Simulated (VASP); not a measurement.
Wanted: the native input for a VASP 6.6.1 run.

| Quantity | Value |
| --- | --- |
| Task | single point |
| Functional | PBE |
| Potentials or basis | VASP PAW PBE potentials, release 64 (Y_sv, N) |
| Cutoff | 600 eV |
| k mesh | 10 × 10 × 10 |
| Occupations | gaussian, width 0.01 eV |
| Spin | no spin polarisation |
| Dipole correction | no |
| Further INCAR settings | ALGO = Normal; EDIFF = 1e-06; NBANDS = 15 |

The structure of YN lies in POSCAR:

```
YN
1.0
    0.0000000000      2.4284844017      2.4284844017
    2.4284844017      0.0000000000      2.4284844017
    2.4284844017      2.4284844017      0.0000000000
Y N
1 1
Direct
    0.0000000000      0.0000000000      0.0000000000
    0.5000000000      0.5000000000      0.5000000000
```

This cell differs from its parent crystal: strained cell.

The input as run:

INCAR

```
SYSTEM = YN
ALGO     = Normal         ! electronic algorithm
EDIFF    = 1E-6           ! SCF threshold, eV
ENCUT    = 600            ! plane-wave cutoff, eV
GGA      = PE             ! functional
GGA_COMPAT= .False.      
ISIF     = 2              ! what is computed and relaxed
ISMEAR   = 0              ! smearing method
LASPH    = .True.         ! aspherical terms in the spheres
LCHARG   = .False.        ! write CHGCAR
LREAL    = .False.        ! projectors in reciprocal space
LWAVE    = .False.        ! write WAVECAR
NBANDS   = 15             ! bands
NELM     = 120            ! most SCF steps
PREC     = Accurate       ! precision mode
SIGMA    = 0.01           ! smearing width, eV
```

KPOINTS

```
k-points
0
Gamma
  10 10 10
  0 0 0
```

Potentials or basis: VASP PAW PBE potentials, release 64 (Y_sv, N).

Launch:

```sh
$ cat potpaw_PBE.64/Y_sv/POTCAR potpaw_PBE.64/N/POTCAR > POTCAR
$ mpirun -np 1 vasp_std > vasp.out
```

It gave:

- Pressure: 4.9 GPa
- Band gap on the k mesh: 0.15 eV (least direct gap 0.53 eV)

Caveat: the cell differs from its parent crystal (strained cell); the cell stands under pressure; semilocal functionals underestimate gaps, and a narrow one can read as zero.

Run time: 17 s on 1 thread of Intel Xeon 8259CL (shared host), peak memory 0.19 GiB.
